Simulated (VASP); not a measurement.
Runs of VASP 6.6.1 on CdSnO2. The structure is that of space group P4/mmm (No. 123), or close to it. The cells are those of the table. 

```tsv
cell	k mesh	gap on the mesh (eV)	pressure (GPa)	largest force (eV/Å)
a = 4.365, b = 4.365, c = 3.069 Å, 4 atoms	3 × 3 × 4	none	0.3	-
a = 3.287, b = 3.287, c = 6.589 Å, 4 atoms	4 × 4 × 2	0.21	0.4	(a)
a = 3.022, b = 3.022, c = 6.139 Å, 4 atoms	5 × 5 × 2	none	0.5	0.02
a = 3.501, b = 3.501, c = 4.923 Å, 4 atoms	4 × 4 × 3	none	0.3	-
a = 3.025, b = 3.025, c = 6.153 Å, 4 atoms	4 × 4 × 2	none	-0.2	(b)
```

Alike in all rows: task single point; level PBE; potentials or basis VASP PAW PBE potentials, release 64 (Cd, Sn_d, O); no spin polarisation; cutoff (eV) 600; smearing gaussian 0.15 eV.

Estimate the missing entries.

(a) 0.29; (b) 0.03.

Caveats: all runs use coarse meshes; spin-orbit coupling is left out, which moves the levels of the heavy elements.

A k mesh can miss the band edges, and the runs leave out spin-orbit coupling on Cd, Sn.

A gap of «none» marks levels without a gap at the run's occupations.

Time and hardware: 5 timed runs behind this (PBE single point; inputs of 4 atoms) took 9.4 to 15 s of wall time each (median 10 s), on one MPI rank of Intel Xeon Platinum 8559C (Emerald Rapids). Launch command: `mpirun -np 1 vasp_std > vasp.out`. The hosts were shared with other jobs.
